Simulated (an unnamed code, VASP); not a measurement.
**One calculation of Sb, two programs**

```xyz
1
Lattice="-1.8713 1.8713 1.8713 1.8713 -1.8713 1.8713 1.8713 1.8713 -1.8713" Properties=species:S:1:pos:R:3 pbc="T T T"
Sb    0.0000    0.0000    0.0000
```

Alike in both runs: task relaxation of cell and atoms; functional HF; k mesh 5 × 5 × 5; occupations fermi-dirac, width 0.05 eV; no spin polarisation.

|  | VASP | unnamed code |
| --- | --- | --- |
| version | VASP 6.6.1 | unnamed code |
| potentials or method | VASP PAW PBE potentials, release 64 (Sb) | unnamed-code PAW |
| plane-wave cutoff (eV) | 600 | 420 |
| valence electrons in the cell | 5 | 15 |

```tsv
	VASP	unnamed code	unnamed code less VASP
gap on the k mesh at the Fermi level, each at its own relaxed structure (eV)	none	none	-
relaxed volume (Å³/atom)	16.57	27.99	+11.427
relaxed cell length with the largest relative difference (Å)	2.782	3.313	+0.5315
```

VASP's potentials were made for PBE, not for HF. A gap of «none» marks a metal or a gap that the smearing closes. One of these differences is far larger than is usual between the two programs; its cause wasn't traced. VASP's potentials hold 5 valence electrons a cell and the unnamed code's 15, so a difference there can come from the potentials and not from the codes.

The k mesh is coarse, so the values compare programs but aren't converged. Neither program's run includes spin-orbit coupling. Noted on VASP's run: the volume moved by over 15 %. Noted on the unnamed code's run: the plane-wave basis is chosen anew once the cell has moved, so the energies of steps on either side of that aren't comparable.

How long it took:

- unnamed code: 42 s of wall time on 1 NVIDIA H100 GPU, with 2 threads of an AMD EPYC 7R13 (Zen 3).

Each run was timed once on a host shared with other jobs, which can slow it. The unnamed code's time covers its whole relaxation, of 5 steps. The unnamed code was a development build.
